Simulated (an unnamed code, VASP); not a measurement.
## HgTe in VASP and in the unnamed code

INCAR

```
SYSTEM = HgTe
PREC = Accurate
ENCUT = 520
EDIFF = 1E-6
ISMEAR = 0
SIGMA = 0.15
LREAL = .FALSE.
LASPH = .TRUE.
NELM = 80
ALGO = Normal
ISIF = 2
LWAVE = .FALSE.
LCHARG = .TRUE.
GGA = PE
LELF = .TRUE.
LVHAR = .TRUE.
NBANDS = 16
```

The input KPOINTS:

```
regular mesh
0
G
  14 14 14
  0 0 0
```

File POSCAR:

```
HgTe
1.0
    0.0000000000      3.3202050000      3.3202050000
    3.3202050000      0.0000000000      3.3202050000
    3.3202050000      3.3202050000      0.0000000000
Hg Te
1 1
Direct
    0.0000000000      0.0000000000      0.0000000000
    0.7500000000      0.7500000000      0.7500000000
```

Input for the unnamed code:

```yaml
crystal:
  lattice:
    - [0.0, 3.320205, 3.320205]
    - [3.320205, 0.0, 3.320205]
    - [3.320205, 3.320205, 0.0]
  atoms:
    - { symbol: Hg, position: [0.0, 0.0, 0.0] }
    - { symbol: Te, position: [0.75, 0.75, 0.75] }
basis:
  ecutwfc: 420
kpoints:
  mp_grid: { grid: [14, 14, 14] }
hamiltonian:
  xc: pbe
scf:
  occupations: { method: gaussian, width: 0.15 }
output:
  forces: true
  stress: true
  eigenvalues: true
```

Change from the starting cell: strain +0.030 along x and y, +0.030 along z, atoms carried along.

Alike in both runs: task single point; functional PBE; k mesh 14 × 14 × 14; occupations gaussian, width 0.15 eV; no spin polarisation.

|  | VASP | unnamed code |
| --- | --- | --- |
| version | VASP 6.6.1 | unnamed code |
| potentials or method | VASP PAW PBE potentials, release 64 (Hg, Te) | scalar-relativistic, plane waves, PAW |
| plane-wave cutoff (eV) | 520 | 420 |
| valence electrons in the cell | 18 | 36 |

```tsv
	VASP	unnamed code	unnamed code less VASP
gap on the k mesh at the Fermi level (eV)	none	none	-
pressure (GPa)	0.2	0.2	-0.05
```

A gap of «none» marks a metal or a gap that the smearing closes. With one functional, cell and mesh, what is left measures potentials, basis and numerics. VASP's potentials hold 18 valence electrons a cell and the unnamed code's 36, so a difference there can come from the potentials and not from the codes.

Spin-orbit coupling is off throughout.

Cost of the runs:

|  | VASP | unnamed code |
| --- | --- | --- |
| wall time | not given | 6.4 s |
| run on | 1 core | 1 thread |
| processor | Intel Xeon Platinum 8488C (Sapphire Rapids) | Intel Xeon 6975P-C (Granite Rapids) |
| launch command | `mpirun -np 1 vasp_std > vasp.out` | `dft run input.yaml --threads 1 --pin off --max-ram 2560MiB --backend cpu --events-out ev --progress --plain --runs-dir out` |

Each run was timed once on a shared host, so it is rough. A time includes anything else that the run computed. The unnamed code was a development build.
